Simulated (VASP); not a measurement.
Wanted: the native input for a VASP 6.6.1 run.

```yaml
Task: single point
Functional: LDA
Potentials_or_basis: VASP PAW LDA potentials, release 64 (Sr_sv)
Cutoff: 500 eV
k_mesh: 12 × 12 × 12
Occupations: gaussian, width 0.05 eV
Spin: no spin polarisation
Dipole_correction: no
Further_INCAR_settings: ALGO = Normal; EDIFF = 1e-06; NBANDS = 11
```

The structure of Sr lies in POSCAR:

```
Sr
1.0
    0.0000000000      3.0290455574      3.0290455574
    3.0290455574      0.0000000000      3.0290455574
    3.0290455574      3.0290455574      0.0000000000
Sr
1
Direct
    0.0000000000      0.0000000000      0.0000000000
```

These files were run (other wordings do the same):

INCAR

```
SYSTEM = Sr
  PREC = Accurate
  ENCUT = 500
  EDIFF = 1E-6
  ISMEAR = 0
  SIGMA = 0.05
  LREAL = .False.
  LASPH = .True.
  NELM = 120
  ALGO = Normal
  ISIF = 2
  LWAVE = .False.
  LCHARG = .False.
  NBANDS = 11
  GGA_COMPAT = .False.
```

KPOINTS

```
regular mesh
0
Gamma
  12 12 12
  0 0 0
```

Potentials or basis: VASP PAW LDA potentials, release 64 (Sr_sv).

Launch:

```console
$ cat potpaw_LDA.64/Sr_sv/POTCAR > POTCAR
$ mpirun -np 1 vasp_std > vasp.out
```

It gave:

| Quantity | Value |
| --- | --- |
| Pressure | -1.5 GPa |
| Band gap on the k mesh | zero (bands 5 and 6 overlap by 0.04 eV) |

Run time: 29 s on 1 thread of Intel(R) Xeon(R) Processor (Emerald Rapids), with other jobs on the host, peak memory 0.18 GiB.
